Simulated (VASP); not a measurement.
# TiB2 (P6/mmm) in VASP: notebook

TiB2 is run at these levels: PBE; tasks: single point, relaxation of cell and atoms.

Program: VASP 6.6.1. These are calculated values, not measurements. Logs are shortened: lines on timing, memory, paths and dates and some standing lists are left out, and cuts for length are marked.

**1. The cell of the first run**

It takes space group P6/mmm (No. 191, hexagonal). The conventional cell has a = 3.031 Å, b = 3.031 Å, c = 3.228 Å, α = 90.00°, β = 90.00°, γ = 120.00°. Within 3.1 Å of Ti (site symmetry 6/mmm) lie 12 B at 2.38 Å and 6 Ti at 3.03 Å. B (site symmetry -6m2) has 3 B at 1.75 Å and 6 Ti at 2.38 Å within 2.4 Å.

**2. Single point, PBE**

Contents of INCAR:

```
PREC = Accurate
ENCUT = 500
EDIFF = 1E-6
ISMEAR = 0
SIGMA = 0.1
LREAL = False
LASPH = True
NELM = 120
ALGO = Normal
ISIF = 2
LWAVE = False
LCHARG = False
GGA = PE
NBANDS = 16
GGA_COMPAT = False
```

Contents of KPOINTS:

```
Automatic mesh
0
Gamma
  10 10 8
```

Contents of POSCAR:

```
TiB2
1.0
    3.0309513503      0.0000000000      0.0000000000
   -1.5154756752      2.6248808670      0.0000000000
    0.0000000000      0.0000000000      3.2280698958
Ti B
1 2
Direct
    0.0000000000      0.0000000000      0.0000000000
    0.3333333333      0.6666666667      0.5000000000
    0.6666666667      0.3333333333      0.5000000000
```

Potentials or basis: VASP PAW PBE potentials, release 64 (Ti_sv, B).

Launch:

```console
$ cat potpaw_PBE.64/Ti_sv/POTCAR potpaw_PBE.64/B/POTCAR > POTCAR
$ mpirun -np 1 vasp_std > vasp.out
```

OUTCAR:

```text
PREC = Accurate
   ENCUT = 500
   EDIFF = 1E-6
   ISMEAR = 0
   LREAL = False
   LASPH = True
   NELM = 120
   ISIF = 2
   GGA = PE

 ion  position               nearest neighbor table
   1  0.000  0.000  0.000-   2 2.38   3 2.38   2 2.38   3 2.38   3 2.38   3 2.38   2 2.38   2 2.38
                             3 2.38   3 2.38   2 2.38   2 2.38
   2  0.333  0.667  0.500-   3 1.75   3 1.75   3 1.75   1 2.38   1 2.38   1 2.38   1 2.38   1 2.38
                             1 2.38
   3  0.667  0.333  0.500-   2 1.75   2 1.75   2 1.75   1 2.38   1 2.38   1 2.38   1 2.38   1 2.38
                             1 2.38

  LATTYP: Found a hexagonal cell.
 ALAT       =     3.0309513503
 C/A-ratio  =     1.0650352060

  Lattice vectors:

 A1 = (   3.0309513503,   0.0000000000,   0.0000000000)
 A2 = (  -1.5154756752,   2.6248808670,   0.0000000000)
 A3 = (   0.0000000000,   0.0000000000,   3.2280698958)

Analysis of symmetry for initial positions (statically):
=====================================================================
 Subroutine PRICEL returns:
 Original cell was already a primitive cell.

 Routine SETGRP: Setting up the symmetry group for a
 hexagonal supercell.

 Subroutine GETGRP returns: Found 24 space group operations
 (whereof 24 operations were pure point group operations)
 out of a pool of 24 trial point group operations.

The static configuration has the point symmetry D_6h.

Analysis of symmetry for dynamics (positions and initial velocities):
=====================================================================
 Subroutine PRICEL returns:
 Original cell was already a primitive cell.

 Routine SETGRP: Setting up the symmetry group for a
 hexagonal supercell.

 Subroutine GETGRP returns: Found 24 space group operations
 (whereof 24 operations were pure point group operations)
 out of a pool of 24 trial point group operations.

The dynamic configuration has the point symmetry D_6h.

 Subroutine INISYM returns: Found 24 space group operations
 (whereof 24 operations are pure point group operations),
 and found     1 'primitive' translations

----------------------------------------------------------------------------------------

                                     Primitive cell

  volume of cell :      25.6822

[... 83 lines left out ...]
   ICHARG =      2    charge: 1-file 2-atom 10-const
   ISPIN  =      1    spin polarized calculation?
   LNONCOLLINEAR =      F non collinear calculations
   LSORBIT =      F    spin-orbit coupling
   LASPH  =      T    aspherical Exc in radial PAW
   ENCUT  =  500.0 eV  36.75 Ry    6.06 a.u.   5.53  5.53  5.89*2*pi/ulx,y,z
   NELM   =    120;   NELMIN=  2; NELMDL= -5     # of ELM steps
   EDIFF  = 0.1E-05   stopping-criterion for ELM
   LREAL  =      F    real-space projection
   EDIFFG = 0.1E-04   stopping-criterion for IOM
   NSW    =      0    number of steps for IOM
   IBRION =     -1    ionic relax: 0-MD 1-quasi-New 2-CG
   NFREE  =      0    steps in history (QN), initial steepest desc. (CG)
   ISIF   =      2    stress and relaxation
   ISYM   =      2    0-nonsym 1-usesym 2-fastsym
   POTIM  = 0.5000    time-step for ionic-motion
   TEBEG  =    0.0;   TEEND  =   0.0 temperature during run
   PSTRESS=    0.0 pullay stress
   NELECT =      18.0000    total number of electrons
   NUPDOWN=      -1.0000    fix difference up-down
   EMIN   =  10.00;   EMAX   =-10.00  energy-range for DOS
   EFERMI =   0.00;   METHOD = LEGACY
   ISMEAR =     0;   SIGMA  =   0.10  broadening in eV -4-tet -1-fermi 0-gaus
   EFERMI_NEDOS =   21; number of points for ismear=-14 and -15
   IALGO  =     38    algorithm
   IMIX   =      4    mixing-type and parameters
     AMIX     =   0.40;   BMIX     =  1.00
     AMIX_MAG =   1.60;   BMIX_MAG =  1.00
  volume/ion in A,a.u.               =       8.56        57.77
  Fermi-wavevector in a.u.,A,eV,Ry     =   1.454192  2.748025 28.771903  2.114675
  Thomas-Fermi vector in A             =   2.571371
   LORBIT       =      0    0 simple, 1 ext, 2 COOP (PROOUT), +10 PAW based schemes
   GGA     = PE    functional components
   LHFCALC =     F    Hartree Fock is set to
   AEXX    =    0.0000 exact exchange contribution
   IVDW    =     0    specifies the selected vdW correction
   LEPSILON=     F    determine dielectric tensor
   LRPA    =     F    only Hartree local field effects (RPA)
 non-spin polarized calculation
 Gauss-broadening in eV      SIGMA  =   0.10
  energy-cutoff  :      500.00
  volume of cell :       25.68
 maximum number of plane-waves:       672
 NGX is ok and might be reduce to    24

 number of electron      18.0000002 magnetization

 Free energy of the ion-electron system (eV)
  ---------------------------------------------------
  ext. energy  EPLUGINS =         0.00000000
  ---------------------------------------------------
  free energy    TOTEN  =       -24.42291588 eV

  energy without entropy =      -24.41824055  energy(sigma->0) =      -24.42057821

 E-fermi :   9.9273     XC(G=0): -12.7635

 val. band max:        9.9029115144   @ k =   0.2000   0.2000   0.1250
 cond. band min:       9.9289136685   @ k =   0.3000   0.2000   0.0000
 fundamental gap:      0.0260021541
 Fermi energy:         9.9272727212

 k-point     1 :       0.0000    0.0000    0.0000
  band No.  band energies     occupation
      1     -46.9731      2.00000
      2     -23.3169      2.00000
      3     -23.0144      2.00000
      4     -23.0144      2.00000
      5      -3.5113      2.00000
      6       7.3843      2.00000
[... 433 lines left out ...]
      3     -23.2740      2.00000
      4     -23.1258      2.00000
      5       0.1602      2.00000
      6       1.6055      2.00000
[... 8 lines left out ...]
     15      18.5626      0.00000
     16      19.4984      0.00000

 [... further k-points ...]
[... 5 lines left out ...]
  --------------------------------------------------------------------------------------
  -------------------------------------------------------------------------------------
  Total        0.0407697      0.0407697      0.0424100     -0.0000000     -0.0000000      0.0000000
  in kB        2.5434131      2.5434131      2.6457437     -0.0000000     -0.0000000      0.0000000
  external PRESSURE =       2.5775233 kB  Pullay stress =       0.0000000 kB

 VOLUME and BASIS-vectors are now :
 -----------------------------------------------------------------------------
  energy-cutoff  :      500.00
  volume of cell :       25.68
      direct lattice vectors                 reciprocal lattice vectors
     3.030951350  0.000000000  0.000000000     0.329929413  0.190484835  0.000000000
    -1.515475675  2.624880867  0.000000000     0.000000000  0.380969671  0.000000000
     0.000000000  0.000000000  3.228069896     0.000000000  0.000000000  0.309782636

 POSITION                                       TOTAL-FORCE (eV/Angst)
 -----------------------------------------------------------------------------------
      0.00000      0.00000      0.00000        -0.000000      0.000000     -0.000000
     -0.00000      1.74992      1.61403        -0.000000      0.000000      0.000000
      1.51548      0.87496      1.61403         0.000000     -0.000000     -0.000000
 -----------------------------------------------------------------------------------
    total drift:                               -0.000000      0.000000      0.000000

  FREE ENERGIE OF THE ION-ELECTRON SYSTEM (eV)
  ---------------------------------------------------
  free  energy   TOTEN  =       -24.4229158760 eV

  energy  without entropy=      -24.4182405513  energy(sigma->0) =      -24.42057821
```

OSZICAR:

```text
N       E                     dE             d eps       ncg     rms          rms(c)
DAV:   1     0.119237810724E+03    0.11924E+03   -0.87420E+03  2264   0.124E+03
DAV:   2    -0.228645880516E+02   -0.14210E+03   -0.13747E+03  2504   0.335E+02
DAV:   3    -0.294225039526E+02   -0.65579E+01   -0.65118E+01  3192   0.713E+01
DAV:   4    -0.295844686139E+02   -0.16196E+00   -0.16190E+00  2720   0.976E+00
DAV:   5    -0.295881963424E+02   -0.37277E-02   -0.37277E-02  3248   0.128E+00    0.166E+01
DAV:   6    -0.244398839298E+02    0.51483E+01   -0.20843E+01  3208   0.484E+01    0.381E+00
DAV:   7    -0.244225251015E+02    0.17359E-01   -0.10529E+00  2408   0.118E+01    0.333E+00
DAV:   8    -0.244255848987E+02   -0.30598E-02   -0.87775E-02  3640   0.247E+00    0.787E-01
DAV:   9    -0.244235754604E+02    0.20094E-02   -0.39922E-02  2768   0.252E+00    0.286E-01
DAV:  10    -0.244229094553E+02    0.66601E-03   -0.26830E-03  2816   0.623E-01    0.689E-02
DAV:  11    -0.244229445392E+02   -0.35084E-04   -0.79805E-04  3016   0.325E-01    0.633E-02
DAV:  12    -0.244229164183E+02    0.28121E-04   -0.14212E-04  2568   0.154E-01    0.138E-02
DAV:  13    -0.244229158760E+02    0.54224E-06   -0.56816E-06  2792   0.206E-02
   1 F= -.24422916E+02 E0= -.24420578E+02  d E =-.467532E-02
```

It took 20 s on 1 thread of Intel Xeon (Emerald Rapids), shared host; peak memory 0.15 GiB.

What came out:

```yaml
Free_energy: -24.4229 eV
Pressure: 0.3 GPa
Band_gap_on_the_k_mesh: zero (bands 9 and 10 overlap by 0.57 eV)
```

**3. Relaxation of cell and atoms, PBE**

Contents of INCAR:

```
SYSTEM = TiB2
  PREC = Accurate
  ENCUT = 500
  EDIFF = 1E-7
  ISMEAR = 0
  SIGMA = 0.1
  LREAL = .FALSE.
  LASPH = .TRUE.
  NELM = 120
  ALGO = Normal
  ISIF = 3
  LWAVE = .FALSE.
  LCHARG = .FALSE.
  GGA = PE
  IBRION = 2
  NSW = 60
  EDIFFG = -0.01
  GGA_COMPAT = .FALSE.
  NELMIN = 4
```

Contents of KPOINTS:

```
Automatic mesh
0
G
  10 10 8
  0 0 0
```

Contents of POSCAR:

```
TiB2
1.0
    3.0310019413      0.0000000000      0.0000000000
   -1.5155009706      2.6249246801      0.0000000000
    0.0000000000      0.0000000000      3.2280452699
Ti B
1 2
Direct
    0.0000000000      0.0000000000      0.0000000000
    0.3333333333      0.6666666667      0.5000000000
    0.6666666667      0.3333333333      0.5000000000
```

Potentials or basis: VASP PAW PBE potentials, release 64 (Ti_sv, B).

Launch:

```console
$ cat potpaw_PBE.64/Ti_sv/POTCAR potpaw_PBE.64/B/POTCAR > POTCAR
$ mpirun -np 1 vasp_std > vasp.out
```

It took 53 s on 1 thread of Intel Xeon (Emerald Rapids), shared host; peak memory 0.15 GiB.

The run converged. Its results:

```
Free energy                           : -24.4229 eV
Relaxed volume                        : 8.57 Å³/atom
Relaxed cell                          : a = 3.032 Å, b = 3.032 Å, c = 3.229 Å, α = 90.00°, β = 90.00°, γ = 120.00°
Space group after relaxing (to 0.1 Å) : P6/mmm (No. 191)
Energy gained by relaxing             : 0.0 meV/atom
Ionic steps                           : 3
Pressure after relaxing               : 0.0 GPa
Band gap on the k mesh                : zero (bands 9 and 10 overlap by 0.57 eV)
```

Final structure:
```yaml
crystal:
  lattice:
    - [3.03165, 0.00000, 0.00000]
    - [-1.51583, 2.62549, 0.00000]
    - [0.00000, 0.00000, 3.22878]
  atoms:
    - { symbol: Ti, position: [0.00000, 0.00000, 0.00000] }
    - { symbol: B, position: [0.33333, 0.66667, 0.50000] }
    - { symbol: B, position: [0.66667, 0.33333, 0.50000] }
```

Levels at points of the mesh, in eV from the Fermi level:
```
           k point  band 6  band 7  band 8  band 9  band 10  band 11  band 12  band 13
(0.00, 0.00, 0.00)   -2.54   -2.54   -2.26   -2.05     1.95     1.95     3.70     3.70
(0.50, 0.00, 0.00)   -9.17   -3.20   -3.15   -2.20     1.39     2.79     3.26     3.42
(0.00, 0.00, 0.50)   -7.54   -0.49   -0.49   -0.12    -0.12     0.49     0.49     1.70
(0.50, 0.00, 0.50)   -7.48   -4.57   -3.76   -3.09     2.54     2.96     4.51     4.63
```

The gap in the log of VASP goes by the Fermi energy; the results here count the filled bands.